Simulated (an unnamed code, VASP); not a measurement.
# WS2: VASP beside the unnamed code

INCAR

```
SYSTEM = WS2
PREC = Accurate
ENCUT = 400
EDIFF = 1E-6
ISMEAR = 0
SIGMA = 0.01
LREAL = .FALSE.
LASPH = .TRUE.
NELM = 120
ALGO = Normal
ISIF = 2
LWAVE = .FALSE.
LCHARG = .FALSE.
LDIPOL = .TRUE.
IDIPOL = 3
DIPOL = 0.5 0.5 0.292
NBANDS = 20
GGA_COMPAT = .FALSE.
NELMDL = -8
```

Contents of KPOINTS:

```
regular mesh
0
G
  12 12 1
  0 0 0
```

The input POSCAR:

```
WS2
1.0
    3.1803126901      0.0000000000      0.0000000000
   -1.5901563450      2.7542315816      0.0000000000
    0.0000000000      0.0000000000     30.8325707176
W S
1 2
Direct
    0.3333333333      0.6666666667      0.2918991116
    0.6666666667      0.3333333333      0.3424814047
    0.6666666667      0.3333333333      0.2413168185
```

Input for the unnamed code:

```yaml
crystal:
  lattice:
    - [3.1803126901, 0.0, 0.0]
    - [-1.590156345, 2.7542315816, 0.0]
    - [0.0, 0.0, 30.8325707176]
  atoms:
    - { symbol: W, position: [0.3333333333, 0.6666666667, 0.2918991116] }
    - { symbol: S, position: [0.6666666667, 0.3333333333, 0.3424814047] }
    - { symbol: S, position: [0.6666666667, 0.3333333333, 0.2413168185] }
  periodic: [true, true, false]
kpoints:
  mp_grid: { grid: [12, 12, 1] }
  band_path:
    path: [[0.0, 0.0, 0.0], [0.5, 0.0, 0.0], [0.3333333333, 0.3333333333, 0.0]]
    npoints: 1
hamiltonian:
  xc: lda
scf:
  occupations: { method: fixed }
  n_extra_bands: 4
output:
  forces: true
  stress: true
  eigenvalues: true
```

Alike in both runs: task single point; functional LDA; k mesh 12 × 12 × 1; no spin polarisation.

```csv
,VASP,unnamed code
version,VASP 6.6.1,unnamed code
potentials or method,"VASP PAW LDA potentials, release 64 (W_sv, S)","plane waves, PAW"
plane-wave cutoff (eV),400,420
occupations,"gaussian, width 0.01 eV",fixed
valence electrons in the cell,26,26
```

```csv
,VASP,unnamed code,unnamed code less VASP
gap on the k mesh at the Fermi level (eV),1.80,1.79,-0.011
rms of the force components (eV/Å),0.159,0.181,+0.0219
```

LDA's correlation is that of Perdew and Zunger in VASP and of Perdew and Wang (1992) in the unnamed code. Atom by atom the forces differ by 0.022 eV/Å (rms over components).

Neither program's run includes spin-orbit coupling.

Run times:

|  | VASP | unnamed code |
| --- | --- | --- |
| wall time | not given | 6.9 s |
| run on | 1 core | 4 threads |
| processor | Intel Xeon 8259CL | Arm Neoverse N1 |
| launch command | `mpirun -np 1 vasp_std > vasp.out` | `dft run input.yaml --threads 4 --pin off --max-ram 7372MiB --backend cpu --events-out ev --progress --plain --runs-dir out` |

Each time is that of a single run on a host shared with other jobs, which can slow it. A run may also have computed things that aren't shown. The unnamed code was a development build. These times show the scale of the cost.
